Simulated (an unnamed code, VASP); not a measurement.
## SnTeS: VASP beside the unnamed code

```
Sn S Te
1.0
     3.89703    0.00000    0.00000
    -1.94851    3.37492    0.00000
     0.00000    0.00000   30.14874
Sn S Te
1 1 1
Direct
  0.00000 0.00000 0.30311
  0.33333 0.66667 0.34963
  0.66667 0.33333 0.24281
```

Alike in both runs: task single point; functional LDA; k mesh 12 × 12 × 1; occupations fermi-dirac, width 0.02 eV; no spin polarisation.

|  | VASP | unnamed code |
| --- | --- | --- |
| version | VASP 6.6.1 | unnamed code |
| potentials or method | VASP PAW LDA potentials, release 64 (Sn_d, S, Te) | plane waves, PAW |
| plane-wave cutoff (eV) | 520 | 420 |
| valence electrons in the cell | 26 | 36 |

```csv
,VASP,unnamed code,unnamed code less VASP
rms of the force components (eV/Å),0.098,0.094,-0.0043
```

LDA's correlation is that of Perdew and Zunger in VASP and of Perdew and Wang (1992) in the unnamed code. Atom by atom the forces differ by 0.010 eV/Å (rms over components). VASP's potentials hold 26 valence electrons a cell and the unnamed code's 36, so a difference there can come from the potentials and not from the codes.

Spin-orbit coupling is off throughout.
